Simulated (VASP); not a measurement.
Write the native input for VASP 6.6.1 that does the following.

```yaml
Task: single point
Functional: PBE
Potentials_or_basis: VASP PAW PBE potentials, release 64 (Cd)
Cutoff: 520 eV
k_mesh: 16 × 16 × 16
Occupations: fermi-dirac, width 0.05 eV
Spin: non-collinear spin, zero start, spin-orbit coupling
Starting_moments: "[[0.0, 0.0, 0.0]] μB"
Dipole_correction: no
Further_INCAR_settings: ALGO = Normal; EDIFF = 1e-07; NBANDS = 23
```

The structure of Cd lies in POSCAR:

```
Cd
1.0
    0.0000000000      2.2513320738      2.2513320738
    2.2513320738      0.0000000000      2.2513320738
    2.2513320738      2.2513320738      0.0000000000
Cd
1
Direct
    0.0000000000      0.0000000000      0.0000000000
```

This isn't the form of Cd at room conditions, which is hcp.

One way to write it, as run:

INCAR

```
ALGO = Normal
EDIFF = 1E-7
ENCUT = 520
GGA = PE
GGA_COMPAT = F
ISIF = 2
ISMEAR = -1
LASPH = T
LCHARG = F
LORBIT = 11
LORBMOM = T
LREAL = F
LSORBIT = T
LWAVE = F
MAGMOM = 0 0 0
NBANDS = 23
NELM = 150
PREC = Accurate
SIGMA = 0.05
```

KPOINTS

```
k-points
0
Gamma
  16 16 16
```

Potentials or basis: VASP PAW PBE potentials, release 64 (Cd).

Launch:

```console
$ cat potpaw_PBE.64/Cd/POTCAR > POTCAR
$ mpirun -np 1 vasp_ncl > vasp.out
```

Results of the run:

```yaml
Pressure: 0.3 GPa
Net_moment: 0.00 μB per cell
Valence_electrons_inside_the_program's_atomic_spheres: Cd 10.29
```

Run time: 58 s on 1 thread of Intel(R) Xeon(R) Platinum 8488C (Sapphire Rapids) (shared host), peak memory 0.26 GiB.
